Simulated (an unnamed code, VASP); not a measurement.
# One calculation of InSe, two programs

Contents of INCAR:

```
ALGO = Normal
EDIFF = 1E-7
ENCUT = 520
GGA = PE
ISIF = 2
ISMEAR = 0
IVDW = 12
LASPH = True
LCHARG = False
LREAL = False
LWAVE = False
NBANDS = 48
NELM = 100
PREC = Accurate
SIGMA = 0.03
```

KPOINTS

```
k-points
0
Gamma
  9 9 2
```

POSCAR

```
InSe
1.0
   -4.0317714892      0.0000000000      0.0000000000
   -2.0158857446     -3.4916165319      0.0000000000
   -4.5357429253     -2.6187123989     16.7623717322
In Se
4 4
Direct
    0.2083396869      0.2083396869      0.1666581952
    0.1666730203      0.1666730203      0.6666581952
    0.0833269797      0.0833269797      0.3333418048
    0.0416603131      0.0416603131      0.8333418048
   -0.1090700178     -0.1090700178      0.5898711349
    0.5992633155      0.5992633155      0.0898711349
   -0.3492633155     -0.3492633155      0.9101288651
    0.3590700178      0.3590700178      0.4101288651
```

Input for the unnamed code:

```yaml
crystal:
  lattice:
    - [-4.0317714892, 0.0, 0.0]
    - [-2.0158857446, -3.4916165319, 0.0]
    - [-4.5357429253, -2.6187123989, 16.7623717322]
  atoms:
    - { symbol: In, position: [0.2083396869, 0.2083396869, 0.1666581952] }
    - { symbol: In, position: [0.1666730203, 0.1666730203, 0.6666581952] }
    - { symbol: In, position: [0.0833269797, 0.0833269797, 0.3333418048] }
    - { symbol: In, position: [0.0416603131, 0.0416603131, 0.8333418048] }
    - { symbol: Se, position: [-0.1090700178, -0.1090700178, 0.5898711349] }
    - { symbol: Se, position: [0.5992633155, 0.5992633155, 0.0898711349] }
    - { symbol: Se, position: [-0.3492633155, -0.3492633155, 0.9101288651] }
    - { symbol: Se, position: [0.3590700178, 0.3590700178, 0.4101288651] }
basis:
  ecutwfc: 420
kpoints:
  mp_grid: { grid: [9, 9, 2] }
hamiltonian:
  xc: pbe
  dispersion: d3bj
scf:
  occupations: { method: gaussian, width: 0.03 }
output:
  forces: true
  stress: true
  eigenvalues: true
```

Alike in both runs: task single point; functional PBE; dispersion D3(BJ); k mesh 9 × 9 × 2; occupations gaussian, width 0.03 eV; no spin polarisation.

```csv
,VASP,unnamed code
version,VASP 6.6.1,unnamed code
potentials or method,"VASP PAW PBE potentials, release 64 (In_d, Se)","scalar-relativistic, plane waves, PAW"
plane-wave cutoff (eV),520,420
valence electrons in the cell,76,116
```

|  | VASP | unnamed code | unnamed code less VASP |
| --- | --- | --- | --- |
| gap on the k mesh at the Fermi level (eV) | 0.07 | 0.08 | +0.013 |
| least direct gap on the mesh (eV) | 0.07 | 0.08 | +0.013 |
| pressure (GPa) | 0.6 | 0.6 | -0.04 |
| traceless stress, the component that is largest in VASP (GPa) | 1.08 | 1.08 | +0.002 |
| rms of the force components (eV/Å) | 0.148 | 0.151 | +0.0026 |

Atom by atom the forces differ by 0.009 eV/Å (rms over components). VASP's potentials hold 76 valence electrons a cell and the unnamed code's 116, so a difference there can come from the potentials and not from the codes.

Run times:

- unnamed code: 20 s of wall time on 2 threads of an Arm Neoverse V1, started by `dft run input.yaml --threads 2 --pin off --max-ram 5120MiB --backend cpu --events-out ev --progress --plain --runs-dir out`.

Each time is that of a single run on a host shared with other jobs, which can slow it. A run may also have computed things that aren't shown. The unnamed code was a development build. These times show the scale of the cost.
